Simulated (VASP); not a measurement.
# MgO (Fm-3m) in VASP: single point with PBE

Aim: the single point of MgO with PBE.

Program: VASP 6.6.1. These are calculated values, not measurements. Logs are shortened: lines on timing, memory, paths and dates and some standing lists are left out, and cuts for length are marked.

### 1 The cell of the first run

It takes space group Fm-3m (No. 225, cubic). Conventional cell: a = 4.343 Å, b = 4.343 Å, c = 4.343 Å, α = 90.00°, β = 90.00°, γ = 90.00°. Within 2.9 Å of Mg (site symmetry m-3m) lie 6 O at 2.17 Å. Within 2.9 Å of O (site symmetry m-3m) lie 6 Mg at 2.17 Å.

### 2 Single point, PBE

Input file INCAR:

```
SYSTEM = MgO
PREC     = Accurate       ! precision mode
ENCUT    = 840            ! plane-wave cutoff, eV
EDIFF    = 1E-6           ! SCF threshold, eV
ISMEAR   = -1             ! smearing method
SIGMA    = 5E-4           ! smearing width, eV
LREAL    = .False.        ! projectors in reciprocal space
LASPH    = .True.         ! aspherical terms in the spheres
NELM     = 120            ! most SCF steps
ALGO     = Normal         ! electronic algorithm
ISIF     = 2              ! what is computed and relaxed
LWAVE    = .False.        ! write WAVECAR
LCHARG   = .False.        ! write CHGCAR
GGA      = PE             ! functional
NBANDS   = 15             ! bands
GGA_COMPAT= .False.
```

Input file KPOINTS:

```
regular mesh
0
Gamma
  8 8 8
  0 0 0
```

Input file POSCAR:

```
MgO
1.0
    0.0000000000      2.1715000000      2.1715000000
    2.1715000000      0.0000000000      2.1715000000
    2.1715000000      2.1715000000      0.0000000000
Mg O
1 1
Direct
    0.0000000000      0.0000000000      0.0000000000
    0.5000000000      0.5000000000      0.5000000000
```

Potentials or basis: VASP PAW PBE potentials, release 64 (Mg_sv, O).

Launch:

```bash
$ cat potpaw_PBE.64/Mg_sv/POTCAR potpaw_PBE.64/O/POTCAR > POTCAR
$ mpirun -np 1 vasp_std > vasp.out
```

OUTCAR:

```text
SYSTEM = MgO
   PREC = Accurate
   ENCUT = 840
   EDIFF = 1E-6
   ISMEAR = -1
   LREAL = .False.
   LASPH = .True.
   NELM = 120
   ISIF = 2
   GGA = PE

 ion  position               nearest neighbor table
   1  0.000  0.000  0.000-
   2  0.500  0.500  0.500-

  LATTYP: Found a face centered cubic cell.
 ALAT       =     4.3430000000

  Lattice vectors:

 A1 = (   0.0000000000,   2.1715000000,   2.1715000000)
 A2 = (   2.1715000000,   0.0000000000,   2.1715000000)
 A3 = (   2.1715000000,   2.1715000000,   0.0000000000)

Analysis of symmetry for initial positions (statically):
=====================================================================
 Subroutine PRICEL returns:
 Original cell was already a primitive cell.

 Routine SETGRP: Setting up the symmetry group for a
 face centered cubic supercell.

 Subroutine GETGRP returns: Found 48 space group operations
 (whereof 48 operations were pure point group operations)
 out of a pool of 48 trial point group operations.

The static configuration has the point symmetry O_h .

Analysis of symmetry for dynamics (positions and initial velocities):
=====================================================================
 Subroutine PRICEL returns:
 Original cell was already a primitive cell.

 Routine SETGRP: Setting up the symmetry group for a
 face centered cubic supercell.

 Subroutine GETGRP returns: Found 48 space group operations
 (whereof 48 operations were pure point group operations)
 out of a pool of 48 trial point group operations.

The dynamic configuration has the point symmetry O_h .

 Subroutine INISYM returns: Found 48 space group operations
 (whereof 48 operations are pure point group operations),
 and found     1 'primitive' translations

----------------------------------------------------------------------------------------

                                     Primitive cell

  volume of cell :      20.4790

  direct lattice vectors                    reciprocal lattice vectors
     0.000000000  2.171500000  2.171500000    -0.230255584  0.230255584  0.230255584
     2.171500000  0.000000000  2.171500000     0.230255584 -0.230255584  0.230255584
     2.171500000  2.171500000  0.000000000     0.230255584  0.230255584 -0.230255584

  length of vectors
     3.070964751  3.070964751  3.070964751     0.398814370  0.398814370  0.398814370

  position of ions in fractional coordinates (direct lattice)
     0.000000000  0.000000000  0.000000000
     0.500000000  0.500000000  0.500000000

  ion indices of the primitive-cell ions
   primitive index   ion index
                 1           1
                 2           2

----------------------------------------------------------------------------------------

 KPOINTS: regular mesh

Automatic generation of k-mesh.
 Grid dimensions read from file:
 generate k-points for:    8    8    8

 Generating k-lattice:

  Cartesian coordinates                     Fractional coordinates (reciprocal lattice)
    -0.028781948  0.028781948  0.028781948     0.125000000  0.000000000  0.000000000
     0.028781948 -0.028781948  0.028781948     0.000000000  0.125000000  0.000000000
     0.028781948  0.028781948 -0.028781948     0.000000000  0.000000000  0.125000000

  Length of vectors
     0.049851796  0.049851796  0.049851796

  Shift w.r.t. Gamma in fractional coordinates (k-lattice)
     0.000000000  0.000000000  0.000000000

 Subroutine IBZKPT returns following result:
 ===========================================

 Found     29 irreducible k-points:

 Following reciprocal coordinates:
            Coordinates               Weight
  0.000000  0.000000  0.000000      1.000000
  0.125000  0.000000  0.000000      8.000000
  0.250000  0.000000  0.000000      8.000000
  0.375000  0.000000  0.000000      8.000000
  0.500000  0.000000  0.000000      4.000000
  0.125000  0.125000  0.000000      6.000000
[... 16 lines left out ...]
  0.500000  0.250000  0.125000     48.000000
 -0.375000  0.250000  0.125000     24.000000
 [... further k-points ...]
   k-points           NKPTS =     29   k-points in BZ     NKDIM =     29   number of bands    NBANDS=     15
   number of dos      NEDOS =    301   number of ions     NIONS =      2
   total plane-waves  NPLWV =  27000
   dimension x,y,z NGX =    30 NGY =   30 NGZ =   30
   dimension x,y,z NGXF=    60 NGYF=   60 NGZF=   60
   ions per type =               1   1
   NGX,Y,Z   is equivalent  to a cutoff of  16.24, 16.24, 16.24 a.u.
   NGXF,Y,Z  is equivalent  to a cutoff of  32.48, 32.48, 32.48 a.u.
 SYSTEM =  MgO
   PREC   = accura    normal or accurate (medium, high low for compatibility)
   ISTART =      0    job   : 0-new  1-cont  2-samecut
   ICHARG =      2    charge: 1-file 2-atom 10-const
   ISPIN  =      1    spin polarized calculation?
   LNONCOLLINEAR =      F non collinear calculations
   LSORBIT =      F    spin-orbit coupling
   LASPH  =      T    aspherical Exc in radial PAW
   ENCUT  =  840.0 eV  61.74 Ry    7.86 a.u.   7.26  7.26  7.26*2*pi/ulx,y,z
   NELM   =    120;   NELMIN=  2; NELMDL= -5     # of ELM steps
   EDIFF  = 0.1E-05   stopping-criterion for ELM
   LREAL  =      F    real-space projection
   EDIFFG = 0.1E-04   stopping-criterion for IOM
   NSW    =      0    number of steps for IOM
   IBRION =     -1    ionic relax: 0-MD 1-quasi-New 2-CG
   NFREE  =      0    steps in history (QN), initial steepest desc. (CG)
   ISIF   =      2    stress and relaxation
   ISYM   =      2    0-nonsym 1-usesym 2-fastsym
   POTIM  = 0.5000    time-step for ionic-motion
   TEBEG  =    0.0;   TEEND  =   0.0 temperature during run
   PSTRESS=    0.0 pullay stress
   NELECT =      16.0000    total number of electrons
   NUPDOWN=      -1.0000    fix difference up-down
   EMIN   =  10.00;   EMAX   =-10.00  energy-range for DOS
   EFERMI =   0.00;   METHOD = LEGACY
   ISMEAR =    -1;   SIGMA  =   0.00  broadening in eV -4-tet -1-fermi 0-gaus
   EFERMI_NEDOS =   21; number of points for ismear=-14 and -15
   IALGO  =     38    algorithm
   IMIX   =      4    mixing-type and parameters
     AMIX     =   0.40;   BMIX     =  1.00
     AMIX_MAG =   1.60;   BMIX_MAG =  1.00
  volume/ion in A,a.u.               =      10.24        69.10
  Fermi-wavevector in a.u.,A,eV,Ry     =   1.507804  2.849337 30.932491  2.273474
  Thomas-Fermi vector in A             =   2.618342
   LORBIT       =      0    0 simple, 1 ext, 2 COOP (PROOUT), +10 PAW based schemes
   GGA     = PE    functional components
   LHFCALC =     F    Hartree Fock is set to
   AEXX    =    0.0000 exact exchange contribution
   IVDW    =     0    specifies the selected vdW correction
   LEPSILON=     F    determine dielectric tensor
   LRPA    =     F    only Hartree local field effects (RPA)
 non-spin polarized calculation
  energy-cutoff  :      840.00
  volume of cell :       20.48
 maximum number of plane-waves:      1158
 NGX is ok and might be reduce to    30

 number of electron      16.0000006 magnetization

 Free energy of the ion-electron system (eV)
  ---------------------------------------------------
  ext. energy  EPLUGINS =         0.00000000
  ---------------------------------------------------
  free energy    TOTEN  =       -11.85540350 eV

  energy without entropy =      -11.85540350  energy(sigma->0) =      -11.85540350

 E-fermi :   2.4266     XC(G=0): -10.9378

 val. band max:        2.2875802665   @ k =   0.0000   0.0000   0.0000
 cond. band min:       6.1863783110   @ k =   0.0000   0.0000   0.0000
 fundamental gap:      3.8987980445
 Fermi energy:         2.4265990413

 k-point     1 :       0.0000    0.0000    0.0000
  band No.  band energies     occupation
      1     -70.3127      2.00000
      2     -37.0469      2.00000
      3     -37.0469      2.00000
      4     -37.0469      2.00000
      5     -14.5202      2.00000
      6       2.2876      2.00000
      7       2.2876      2.00000
      8       2.2876      2.00000
      9       6.1864      0.00000
     10      17.5687      0.00000
     11      17.5687      0.00000
     12      17.5687      0.00000
     13      21.2464      0.00000
     14      22.9254      0.00000
     15      22.9254      0.00000

 k-point     2 :       0.1250    0.0000    0.0000
  band No.  band energies     occupation
      1     -70.3119      2.00000
      2     -37.0556      2.00000
      3     -37.0478      2.00000
      4     -37.0478      2.00000
      5     -14.3789      2.00000
      6       1.3663      2.00000
      7       2.1997      2.00000
      8       2.1997      2.00000
      9       7.1099      0.00000
     10      15.9173      0.00000
     11      17.8730      0.00000
     12      17.8730      0.00000
     13      21.8159      0.00000
     14      21.8159      0.00000
     15      23.0863      0.00000

 k-point     3 :       0.2500    0.0000    0.0000
  band No.  band energies     occupation
      1     -70.3099      2.00000
      2     -37.0764      2.00000
      3     -37.0501      2.00000
      4     -37.0501      2.00000
      5     -14.0157      2.00000
      6      -0.1997      2.00000
      7       1.9964      2.00000
      8       1.9964      2.00000
      9       8.5818      0.00000
     10      14.2852      0.00000
     11      18.1912      0.00000
     12      18.1912      0.00000
     13      21.4487      0.00000
     14      21.4487      0.00000
     15      22.8602      0.00000
[... 343 lines left out ...]
 k-point    23 :       0.5000    0.2500    0.1250
  band No.  band energies     occupation
      1     -70.3070      2.00000
      2     -37.0919      2.00000
      3     -37.0663      2.00000
      4     -37.0565      2.00000
      5     -13.4508      2.00000
      6      -1.1116      2.00000
      7       0.7436      2.00000
      8       1.5256      2.00000
      9      11.0210      0.00000
     10      13.3103      0.00000
     11      15.2579      0.00000
     12      18.3582      0.00000
     13      20.9900      0.00000
     14      23.5312      0.00000
     15      26.8710      0.00000

 k-point    24 :      -0.3750    0.2500    0.1250
  band No.  band energies     occupation
      1     -70.3063      2.00000
      2     -37.0967      2.00000
      3     -37.0678      2.00000
      4     -37.0582      2.00000
      5     -13.3144      2.00000
      6      -1.3589      2.00000
      7       0.5556      2.00000
      8       1.4173      2.00000
      9      11.3285      0.00000
     10      13.5943      0.00000
     11      14.8889      0.00000
     12      18.1125      0.00000
     13      21.7620      0.00000
     14      23.1728      0.00000
     15      27.0408      0.00000

 [... further k-points ...]

------------------------ aborting loop because EDIFF is reached ----------------------------------------

  FORCE on cell =-STRESS in cart. coord.  units (eV):
  Direction    XX          YY          ZZ          XY          YZ          ZX
  --------------------------------------------------------------------------------------
  -------------------------------------------------------------------------------------
  Total       -1.0496595     -1.0496595     -1.0496595     -0.0000000      0.0000000      0.0000000
  in kB      -82.1201117    -82.1201117    -82.1201117     -0.0000000      0.0000000      0.0000000
  external PRESSURE =     -82.1201117 kB  Pullay stress =       0.0000000 kB

 VOLUME and BASIS-vectors are now :
 -----------------------------------------------------------------------------
  energy-cutoff  :      840.00
  volume of cell :       20.48
      direct lattice vectors                 reciprocal lattice vectors
     0.000000000  2.171500000  2.171500000    -0.230255584  0.230255584  0.230255584
     2.171500000  0.000000000  2.171500000     0.230255584 -0.230255584  0.230255584
     2.171500000  2.171500000  0.000000000     0.230255584  0.230255584 -0.230255584

 POSITION                                       TOTAL-FORCE (eV/Angst)
 -----------------------------------------------------------------------------------
      0.00000      0.00000      0.00000        -0.000000      0.000000     -0.000000
      2.17150      2.17150      2.17150         0.000000      0.000000      0.000000
 -----------------------------------------------------------------------------------
    total drift:                                0.000000      0.000000      0.000000

  FREE ENERGIE OF THE ION-ELECTRON SYSTEM (eV)
  ---------------------------------------------------
  free  energy   TOTEN  =       -11.8554035043 eV

  energy  without entropy=      -11.8554035043  energy(sigma->0) =      -11.85540350
```

It took 37 s on 1 thread of Intel Xeon Platinum 8259CL at 2.50GHz (Skylake/Cascade Lake), shared host; peak memory 0.16 GiB.

Results:

* Free energy: -11.8554 eV
* Pressure: -8.2 GPa
* Band gap on the k mesh: 3.90 eV

Levels at points of the mesh, in eV from the valence-band top:
| k point | band 6 | band 7 | band 8 | band 9 | band 10 | band 11 |
| --- | --- | --- | --- | --- | --- | --- |
| (0.00, 0.00, 0.00) | 0.00 | 0.00 | 0.00 | 3.90 | 15.28 | 15.28 |
| (0.50, 0.00, 0.00) | -4.22 | -0.56 | -0.56 | 7.34 | 11.59 | 15.41 |
| (0.50, 0.50, 0.00) | -3.70 | -1.22 | -1.22 | 9.00 | 9.04 | 12.16 |

Caveat: the cell stands under tension.
